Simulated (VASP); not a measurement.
# MnO2 (P-3m1) in VASP: a series of runs, part 2 of 3

VASP 6.6.1. Earlier steps stand in the parts before.

## 4. Relaxation of cell and atoms, revPBE+D4, collinear spin, ferromagnetic start

INCAR reads:

```
SYSTEM = MnO2
PREC     = Accurate       ! precision mode
ENCUT    = 600            ! plane-wave cutoff, eV
EDIFF    = 1E-6           ! SCF threshold, eV
ISMEAR   = -1             ! smearing method
SIGMA    = 0.05           ! smearing width, eV
LREAL    = .False.        ! projectors in reciprocal space
LASPH    = .True.         ! aspherical terms in the spheres
NELM     = 150            ! most SCF steps
ALGO     = Normal         ! electronic algorithm
ISIF     = 3              ! what is computed and relaxed
LWAVE    = .False.        ! write WAVECAR
LCHARG   = .False.        ! write CHGCAR
ISPIN    = 2              ! spin polarisation
MAGMOM   = 4 0 0          ! initial moments
LORBIT   = 11             ! projections on sites
LMAXMIX  = 4              ! l up to which the mixer works
GGA      = RE             ! functional
IVDW     = 13             ! dispersion correction
IBRION   = 2              ! ionic algorithm
NSW      = 60             ! ionic steps
EDIFFG   = -0.01          ! ionic threshold
```

KPOINTS reads:

```
Automatic mesh
0
Gamma
  11 11 6
  0 0 0
```

POSCAR reads:

```
MnO2
1.0
    2.8565781804      0.0000000000      0.0000000000
   -1.4282890902      2.4738692722      0.0000000000
    0.0000000000      0.0000000000      4.6013740589
Mn O
1 2
Direct
    0.0000000000      0.0000000000      0.5000000000
    0.3333333333      0.6666666667      0.7062925700
    0.6666666667      0.3333333333      0.2937074300
```

Potentials or basis: VASP PAW PBE potentials, release 64 (Mn_pv, O).

The run is started by

```bash
cat potpaw_PBE.64/Mn_pv/POTCAR potpaw_PBE.64/O/POTCAR > POTCAR
mpirun -np 1 vasp_std > vasp.out
```

OUTCAR:

```text
SYSTEM = MnO2
   PREC = Accurate
   ENCUT = 600
   EDIFF = 1E-6
   ISMEAR = -1
   LREAL = .False.
   LASPH = .True.
   NELM = 150
   ISIF = 3
   ISPIN = 2
   LORBIT = 11
   GGA = RE
   IVDW = 13
   IBRION = 2
   NSW = 60
   EDIFFG = -0.01

 ion  position               nearest neighbor table
   1  0.000  0.000  0.500-   2 1.90   3 1.90   3 1.90   2 1.90   3 1.90   2 1.90
   2  0.333  0.667  0.706-   1 1.90   1 1.90   1 1.90
   3  0.667  0.333  0.294-   1 1.90   1 1.90   1 1.90

  LATTYP: Found a hexagonal cell.
 ALAT       =     2.8565781804
 C/A-ratio  =     1.6107992739

  Lattice vectors:

 A1 = (   2.8565781804,   0.0000000000,   0.0000000000)
 A2 = (  -1.4282890902,   2.4738692722,   0.0000000000)
 A3 = (   0.0000000000,   0.0000000000,   4.6013740589)

Analysis of symmetry for initial positions (statically):
=====================================================================
 Subroutine PRICEL returns:
 Original cell was already a primitive cell.

 Routine SETGRP: Setting up the symmetry group for a
 hexagonal supercell.

 Subroutine GETGRP returns: Found 12 space group operations
 (whereof 12 operations were pure point group operations)
 out of a pool of 24 trial point group operations.

The static configuration has the point symmetry D_3d.

Analysis of symmetry for dynamics (positions and initial velocities):
=====================================================================
 Subroutine PRICEL returns:
 Original cell was already a primitive cell.

 Routine SETGRP: Setting up the symmetry group for a
 hexagonal supercell.

 Subroutine GETGRP returns: Found 12 space group operations
 (whereof 12 operations were pure point group operations)
 out of a pool of 24 trial point group operations.

The dynamic configuration has the point symmetry D_3d.

Analysis of structural, dynamic, and magnetic symmetry:
=====================================================================
 Subroutine PRICEL returns:
 Original cell was already a primitive cell.

 Routine SETGRP: Setting up the symmetry group for a
 hexagonal supercell.

 Subroutine GETGRP returns: Found 12 space group operations
[... 143 lines left out ...]

--------------------------------------- Ionic step        1  -------------------------------------------

 number of electron      24.9999996 magnetization       2.9999608

 Free energy of the ion-electron system (eV)
  ---------------------------------------------------
  ext. energy  EPLUGINS =         0.00000000
  ---------------------------------------------------
  free energy    TOTEN  =       -22.78660488 eV

  energy without entropy =      -22.78660151  energy(sigma->0) =      -22.78660319

------------------------ aborting loop because EDIFF is reached ----------------------------------------

  DFT-D4 for vdW energy calculation

  Edisp (eV):   -1.08697
[... 108 lines left out ...]
  FREE ENERGIE OF THE ION-ELECTRON SYSTEM (eV)
  ---------------------------------------------------
  free  energy   TOTEN  =       -23.8822193320 eV

  energy  without entropy=      -23.8822174562  energy(sigma->0) =      -23.88221839

[... ionic steps 4 to 7 ...]

--------------------------------------- Ionic step        8  -------------------------------------------

 number of electron      24.9999996 magnetization       2.9999936

------------------------ aborting loop because EDIFF is reached ----------------------------------------
[... 77 lines left out ...]
--------------------------------------- Ionic step       10  -------------------------------------------

 number of electron      24.9999995 magnetization       2.9999941

 Free energy of the ion-electron system (eV)
  ---------------------------------------------------
  ext. energy  EPLUGINS =         0.00000000
  ---------------------------------------------------
  free energy    TOTEN  =       -22.76061285 eV

  energy without entropy =      -22.76060964  energy(sigma->0) =      -22.76061124

 E-fermi :   4.2516     XC(G=0): -10.8956

 val. band max:        3.7804732185   @ k =   0.0909   0.0909   0.5000
 cond. band min:       4.6888457010   @ k =   0.0000   0.0000   0.5000
 fundamental gap:      0.9083724825
 Fermi energy:         4.2516275317

 spin component 1

 k-point     1 :       0.0000    0.0000    0.0000
  band No.  band energies     occupation
      1     -46.6124      1.00000
      2     -46.6057      1.00000
      3     -46.6057      1.00000
      4     -15.7863      1.00000
      5     -13.4656      1.00000
      6      -2.5340      1.00000
[... 493 lines left out ...]
     17      14.5705      0.00000
     18      17.7108      0.00000

 [... further k-points ...]

 spin component 2

 k-point     1 :       0.0000    0.0000    0.0000
  band No.  band energies     occupation
      1     -43.4908      1.00000
      2     -43.4908      1.00000
      3     -43.3315      1.00000
      4     -15.6588      1.00000
      5     -13.3846      1.00000
      6      -1.6830      1.00000
[... 529 lines left out ...]
  FREE ENERGIE OF THE ION-ELECTRON SYSTEM (eV)
  ---------------------------------------------------
  free  energy   TOTEN  =       -23.8942860362 eV

  energy  without entropy=      -23.8942828316  energy(sigma->0) =      -23.89428443

 reached required accuracy - stopping structural energy minimisation

 total charge

# of ion       s       p       d       tot
------------------------------------------
    1        0.347   6.449   4.900  11.696
    2        1.584   3.415   0.000   4.999
    3        1.584   3.415   0.000   4.999
--------------------------------------------------
tot          3.514  13.279   4.900  21.694

 magnetization (x)

# of ion       s       p       d       tot
------------------------------------------
    1        0.030   0.040   2.796   2.866
    2        0.004   0.026   0.000   0.030
    3        0.004   0.026   0.000   0.030
--------------------------------------------------
tot          0.037   0.091   2.796   2.925
```

CONTCAR:

```text
MnO2
   1.00000000000000
     2.8725877672095343    0.0000000000000000    0.0000000000000000
    -1.4362938836047672    2.4877339810824362    0.0000000000000000
    -0.0000000000000000   -0.0000000000000000    4.3797120639336802
  Mn              O
     1     2
Direct
     0.0000000000000000    0.0000000000000000    0.5000000000000000
     0.3333333332999970    0.6666666667000030    0.7189559616460176
     0.6666666667000030    0.3333333332999970    0.2810440383539825

  0.00000000E+00  0.00000000E+00  0.00000000E+00
  0.00000000E+00  0.00000000E+00  0.00000000E+00
  0.00000000E+00  0.00000000E+00  0.00000000E+00
```

It took 19 min on 1 thread of Intel Xeon Platinum 8175M at 2.50GHz (Skylake/Cascade Lake), shared host; peak memory 0.25 GiB.

Results:

* Free energy: -23.8943 eV
* Relaxed volume: 10.43 Å³/atom
* Relaxed cell: a = 2.873 Å, b = 2.873 Å, c = 4.380 Å, α = 90.00°, β = 90.00°, γ = 120.00°
* Space group after relaxing (to 0.1 Å): P-3m1 (No. 164)
* Energy gained by relaxing: 6.9 meV/atom
* Ionic steps: 10
* Pressure after relaxing: 0.0 GPa
* Band gap on the k mesh: 0.91 eV (least direct gap 1.00 eV)
* Net moment: 3.00 μB per cell
* Site moments: Mn +2.87; O +0.03 μB
* Valence electrons inside the program's atomic spheres: Mn 11.70; O 5.00
* Dispersion energy per atom: -0.378 eV

Step by step:
| step | energy change (eV) | largest force (eV/Å) | pressure (GPa) | volume (Å³) |
| --- | --- | --- | --- | --- |
| 1 | 0.0000 | 0.4161 | 3.38 | 32.52 |
| 2 | 0.0072 | 0.3806 | -5.53 | 33.60 |
| 3 | -0.0086 | 0.0628 | -0.53 | 32.97 |
| 4 | -0.0100 | 0.0623 | -0.51 | 32.85 |
| 5 | -0.0137 | 0.0591 | -0.30 | 32.49 |
| 6 | -0.0190 | 0.0546 | 0.07 | 31.78 |
| 7 | -0.0162 | 0.0359 | 1.59 | 30.35 |
| 8 | -0.0204 | 0.0680 | 0.68 | 31.27 |
| 9 | -0.0184 | 0.1781 | -1.90 | 31.38 |
| 10 | -0.0207 | 0.0018 | 0.01 | 31.30 |

Final structure:
```yaml
crystal:
  lattice:
    - [2.87259, 0.00000, 0.00000]
    - [-1.43629, 2.48773, 0.00000]
    - [0.00000, 0.00000, 4.37971]
  atoms:
    - { symbol: Mn, position: [0.00000, 0.00000, 0.50000] }
    - { symbol: O, position: [0.33333, 0.66667, 0.71896] }
    - { symbol: O, position: [0.66667, 0.33333, 0.28104] }
```

Caveat: the PAW data sets were made with another functional, which shifts forces and pressure a little; a cell with one magnetic atom can't hold antiferromagnetic order, which such compounds often take.

## 5. Relaxation of cell and atoms, revPBE+D3(BJ), collinear spin, ferromagnetic start

INCAR reads:

```
ALGO     = Normal         # electronic algorithm
EDIFF    = 1E-7           # SCF threshold, eV
EDIFFG   = -0.01          # ionic threshold
ENCUT    = 600            # plane-wave cutoff, eV
GGA      = RE             # functional
IBRION   = 2              # ionic algorithm
ISIF     = 3              # what is computed and relaxed
ISMEAR   = -1             # smearing method
ISPIN    = 2              # spin polarisation
IVDW     = 12             # dispersion correction
LASPH    = T              # aspherical terms in the spheres
LCHARG   = F              # write CHGCAR
LMAXMIX  = 4              # l up to which the mixer works
LORBIT   = 11             # projections on sites
LREAL    = F              # projectors in reciprocal space
LWAVE    = F              # write WAVECAR
MAGMOM   = 4 0 0          # initial moments
NELM     = 150            # most SCF steps
NSW      = 60             # ionic steps
PREC     = Accurate       # precision mode
SIGMA    = 0.05           # smearing width, eV
```

KPOINTS reads:

```
k-points
0
Gamma
  11 11 6
```

POSCAR is that of step 4.

The run is started by

```bash
cat potpaw_PBE.64/Mn_pv/POTCAR potpaw_PBE.64/O/POTCAR > POTCAR
mpirun -np 1 vasp_std > vasp.out
```

Wall time 21 min (1 thread of Intel Xeon Platinum 8175M at 2.50GHz (Skylake/Cascade Lake), shared host); peak memory 0.26 GiB.

Results (log left out):

```yaml
Free_energy: -23.6012 eV
Relaxed_volume: 10.79 Å³/atom
Relaxed_cell: a = 2.878 Å, b = 2.878 Å, c = 4.512 Å, α = 90.00°, β = 90.00°, γ = 120.00°
Space_group_after_relaxing_to_0.1_Å: P-3m1 (No. 164)
Energy_gained_by_relaxing: 5.9 meV/atom
Ionic_steps: 13
Pressure_after_relaxing: 0.0 GPa
Band_gap_on_the_k_mesh: 0.97 eV (least direct gap 1.05 eV)
Net_moment: 3.00 μB per cell
Site_moments: Mn +2.87; O +0.03 μB
Valence_electrons_inside_the_program's_atomic_spheres: Mn 11.68; O 4.99
Dispersion_energy_per_atom: -0.268 eV
```

Step by step:
```tsv
step	energy change (eV)	largest force (eV/Å)	pressure (GPa)	volume (Å³)
1	0.0000	0.4986	5.14	32.52
2	0.0169	0.5886	-7.13	34.18
3	-0.0154	0.0298	-0.25	33.18
4	-0.0154	0.0387	-0.15	33.16
5	-0.0156	0.0352	-0.12	33.11
6	-0.0163	0.0253	-0.04	32.96
7	-0.0171	0.0063	0.06	32.65
8	-0.0170	0.0315	0.41	32.03
9	-0.0174	0.0084	0.24	32.36
10	-0.0173	0.0481	-0.66	32.41
11	-0.0175	0.0252	-0.15	32.38
12	-0.0175	0.0360	0.19	32.32
13	-0.0176	0.0002	0.00	32.36
```

Final structure:
```cif
data_structure
_symmetry_space_group_name_H-M 'P 1'
_symmetry_Int_Tables_number 1
_cell_length_a 2.8778
_cell_length_b 2.8778
_cell_length_c 4.5115
_cell_angle_alpha 90.000
_cell_angle_beta 90.000
_cell_angle_gamma 120.000
_cell_volume 32.36
loop_
_atom_site_label
_atom_site_type_symbol
_atom_site_fract_x
_atom_site_fract_y
_atom_site_fract_z
_atom_site_occupancy
Mn1 Mn 0.00000 0.00000 0.50000 1
O1 O 0.33333 0.66667 0.71359 1
O2 O 0.66667 0.33333 0.28641 1
```

Levels at points of the mesh, in eV from the valence-band top:
Spin up:
| k point | band 10 | band 11 | band 12 | band 13 | band 14 | band 15 | band 16 | band 17 | band 18 |
| --- | --- | --- | --- | --- | --- | --- | --- | --- | --- |
| (0.00, 0.00, 0.00) | -2.38 | -1.27 | -1.27 | -0.90 | -0.43 | 2.80 | 2.80 | 7.30 | 10.47 |
| (0.00, 0.00, 0.50) | -2.39 | -2.33 | -1.33 | -1.33 | -0.08 | 2.87 | 2.87 | 9.47 | 9.52 |
Spin down:
| k point | band 7 | band 8 | band 9 | band 10 | band 11 | band 12 | band 13 | band 14 | band 15 | band 16 |
| --- | --- | --- | --- | --- | --- | --- | --- | --- | --- | --- |
| (0.00, 0.00, 0.00) | -4.79 | -4.79 | -1.24 | -1.24 | -0.76 | 0.98 | 0.98 | 2.47 | 4.10 | 4.10 |
| (0.00, 0.00, 0.50) | -4.77 | -4.29 | -2.22 | -1.30 | -1.30 | 0.97 | 0.97 | 2.60 | 4.16 | 4.16 |

Caveat: the PAW data sets were made with another functional, which shifts forces and pressure a little; a cell with one magnetic atom can't hold antiferromagnetic order, which such compounds often take. A k mesh can miss the band edges.

(Part 2 of 3 ends here.)
